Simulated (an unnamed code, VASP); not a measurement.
# Ta4O in VASP and in the unnamed code

The input INCAR:

```
PREC = Accurate
ENCUT = 520
EDIFF = 1E-6
ISMEAR = 0
SIGMA = 0.15
LREAL = F
LASPH = T
NELM = 100
ALGO = Normal
ISIF = 2
LWAVE = F
LCHARG = F
GGA = PS
NBANDS = 61
```

Contents of KPOINTS:

```
regular mesh
0
Gamma
  14 14 4
```

Contents of POSCAR:

```
Ta4O
1.0
   -3.2109380230      0.0000000000      0.0000000000
    0.0000000000     -3.2109380230      0.0000000000
    0.0000000000      0.0000000000     20.6839668902
Ta O
8 2
Direct
    0.0000000000      0.0000000000      0.6597288858
    0.0000000000      0.0000000000      0.3047687622
    0.5000000000      0.5000000000      0.0501853965
    0.5000000000      0.5000000000      0.4051455202
    0.5000000000      0.5000000000      0.5593521278
    0.5000000000      0.5000000000      0.2043920042
    0.0000000000      0.0000000000      0.1272887003
    0.0000000000      0.0000000000      0.4822488240
    0.5000000000      0.5000000000      0.6597288858
    0.5000000000      0.5000000000      0.3047687622
```

Input for the unnamed code:

```yaml
crystal:
  lattice:
    - [-3.210938023, 0.0, 0.0]
    - [0.0, -3.210938023, 0.0]
    - [0.0, 0.0, 20.6839668902]
  atoms:
    - { symbol: Ta, position: [0.0, 0.0, 0.6597288858] }
    - { symbol: Ta, position: [0.0, 0.0, 0.3047687622] }
    - { symbol: Ta, position: [0.5, 0.5, 0.0501853965] }
    - { symbol: Ta, position: [0.5, 0.5, 0.4051455202] }
    - { symbol: Ta, position: [0.5, 0.5, 0.5593521278] }
    - { symbol: Ta, position: [0.5, 0.5, 0.2043920042] }
    - { symbol: Ta, position: [0.0, 0.0, 0.1272887003] }
    - { symbol: Ta, position: [0.0, 0.0, 0.482248824] }
    - { symbol: O, position: [0.5, 0.5, 0.6597288858] }
    - { symbol: O, position: [0.5, 0.5, 0.3047687622] }
basis:
  ecutwfc: 420
kpoints:
  mp_grid: { grid: [14, 14, 4] }
hamiltonian:
  xc: pbesol
scf:
  occupations: { method: gaussian, width: 0.15 }
output:
  forces: true
  stress: true
  eigenvalues: true
```

Alike in both runs: task single point; functional PBEsol; k mesh 14 × 14 × 4; occupations gaussian, width 0.15 eV; no spin polarisation.

```csv
,VASP,unnamed code
version,VASP 6.6.1,unnamed code
potentials or method,"VASP PAW PBE potentials, release 64 (Ta_pv, O)","scalar-relativistic, plane waves, PAW"
plane-wave cutoff (eV),520,420
valence electrons in the cell,100,116
```

```tsv
	VASP	unnamed code	unnamed code less VASP
gap on the k mesh at the Fermi level (eV)	none	none	-
rms of the force components (eV/Å)	0.612	0.612	+0.0002
```

VASP's potentials were made for PBE, not for PBEsol. Atom by atom the forces differ by 0.015 eV/Å (rms over components). A gap of «none» marks a metal or a gap that the smearing closes. VASP's potentials hold 100 valence electrons a cell and the unnamed code's 116, so a difference there can come from the potentials and not from the codes.

Spin-orbit coupling is off throughout.

Time and hardware:

- unnamed code: 21 s of wall time on 2 threads of an AMD EPYC 9R45 (Zen 5), started by `dft run input.yaml --threads 2 --pin off --max-ram 5120MiB --backend cpu --events-out ev --progress --plain --runs-dir out`.

Each run was timed once on a host shared with other jobs, which can slow it. A run may also have computed things that aren't shown. The unnamed code was a development build. These times show the scale of the cost.
